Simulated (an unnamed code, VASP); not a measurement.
Si5Cl in VASP and in the unnamed code

```xyz
12
Lattice="3.8197 0.0000 0.0000 -1.9098 3.3079 0.0000 0.0000 0.0000 31.4147" Properties=species:S:1:pos:R:3 pbc="T T T"
Si    0.0000    0.0000    9.0976
Si    1.9098    1.1026    9.8591
Si    1.9098    1.1026   12.2006
Si    0.0000    2.2053   12.9803
Si    0.0000    2.2053   15.3181
Si    0.0000    0.0000   16.0966
Si    0.0000    0.0000   18.4344
Si    1.9098    1.1026   19.2141
Si    1.9098    1.1026   21.5556
Si    0.0000    2.2053   22.3171
Cl    0.0000    2.2053   24.3715
Cl    0.0000    0.0000    7.0432
```

Alike in both runs: functional LDA; k mesh 9 × 9 × 1; occupations gaussian, width 0.03 eV; no spin polarisation.

The unnamed code relaxed the structure, and its values are those at the end. VASP's run is a single point on that final structure, the one shown.

|  | VASP | unnamed code |
| --- | --- | --- |
| version | VASP 6.6.1 | unnamed code |
| potentials or method | VASP PAW LDA potentials, release 64 (Si, Cl) | scalar-relativistic, plane waves, PAW |
| plane-wave cutoff (eV) | 400 | 420 |
| valence electrons in the cell | 54 | 54 |

The unnamed code gave:

| Item | Value |
| --- | --- |
| gap on the k mesh at the Fermi level (eV) | 0.66 |
| least direct gap on the mesh (eV) | 1.48 |
| rms of the force components (eV/Å) | 0.000 |

What did VASP give for the same quantities?

gap on the k mesh at the Fermi level (eV): 0.66; least direct gap on the mesh (eV): 1.49; rms of the force components (eV/Å): 0.009.

LDA's correlation is that of Perdew and Zunger in VASP and of Perdew and Wang (1992) in the unnamed code. The unnamed code's warnings: structure snapped to symmetry, xc potential rough in thin density.

Time and hardware:

- unnamed code: 20 s of wall time on 2 threads of an Intel Xeon 6975P-C (Granite Rapids), started by `dft run input.yaml --threads 2 --pin off --max-ram 5120MiB --backend cpu --events-out ev --progress --plain --runs-dir out`.

Each run was timed once on a shared host, so it is rough. The unnamed code's time covers its whole relaxation, of 4 steps. The unnamed code was a development build. These times show the scale of the cost.
